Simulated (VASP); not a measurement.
Input of a VASP 6.6.1 run:

The input INCAR:

```
SYSTEM = Ga16HN16
ALGO = Normal
EDIFF = 1E-6
ENCUT = 520
GGA = PE
GGA_COMPAT = .False.
ISIF = 2
ISMEAR = -1
LASPH = .True.
LCHARG = .False.
LREAL = Auto
LWAVE = .False.
NBANDS = 166
NELECT = 288.0
NELM = 120
PREC = Accurate
SIGMA = 0.01
```

KPOINTS

```
k-points
0
Gamma
  1 1 1
  0 0 0
```

Contents of POSCAR:

```
Ga16HN16
1.0
    6.4372426901      0.0000000029      0.0000000000
   -3.2186213475      5.5748156985      0.0000000000
    0.0000000000      0.0000000000     10.4870679900
Ga N H
16 16 1
Direct
    0.3325264949      0.1656101001      0.2534766684
    0.1665230721      0.3296775499      0.5028811842
    0.3319043493      0.1652173402      0.7509798179
    0.1673924910      0.3367180262      0.9974365273
    0.2937142016      0.6461681886      0.2627438475
    0.1665160301      0.8354132723      0.5029054953
    0.3348826442      0.6666858925      0.7476341288
    0.1674061074      0.8293406721      0.9974534225
    0.8332073830      0.1764914454      0.2538107210
    0.6635806238      0.3310702798      0.5019331057
    0.8345723012      0.1700241690      0.7475134360
    0.6644915320      0.3315794029      0.9976464493
    0.8332718919      0.6554529285      0.2538592774
    0.6709317911      0.8347795103      0.5024520094
    0.8345450315      0.6630810813      0.7475157211
    0.6698112093      0.8342462238      0.9822096517
    0.3312009082      0.1648736636      0.4375538047
    0.1715156819      0.3422949902      0.1882298083
    0.3291801007      0.1638986226      0.9392620931
    0.1678419357      0.3341392553      0.6871434617
    0.3366310230      0.6676214452      0.4409449691
    0.1716098202      0.8279465351      0.1882576950
    0.3364909794      0.6675314393      0.9355316230
    0.1678161830      0.8321822892      0.6871918452
    0.8330855492      0.1667781417      0.4376628448
    0.6570973876      0.3278990589      0.1868615625
    0.8355835684      0.1721925529      0.9326232953
    0.6625473385      0.3305564410      0.6860718510
    0.8331211704      0.6649282903      0.4377124840
    0.7611338116      0.8798982321      0.1624376068
    0.8355799883      0.6620329090      0.9326460910
    0.6700109348      0.8342654385      0.6878612943
   -0.0646269051     -0.0329231019      0.1339753672
```

Potentials or basis: VASP PAW PBE potentials, release 64 (Ga_d, N, H).

Launch:

```sh
$ cat potpaw_PBE.64/Ga_d/POTCAR potpaw_PBE.64/N/POTCAR potpaw_PBE.64/H/POTCAR > POTCAR
$ mpirun -np 1 vasp_gam > vasp.out
```

(1) Estimate the largest force.

Results:

(1) 0.030 eV/Å.

Caveat: the k points lie up to 1.13 Å⁻¹ apart, too coarse for converged energies, forces and pressures; the cell carries a net charge on a neutralising background, which shifts energy and pressure.

The PBE single point behind this (33 atoms in its input) needed 2.4 min of wall time on one MPI rank of Intel Xeon Platinum 8375C (Ice Lake). The host was shared with other jobs.
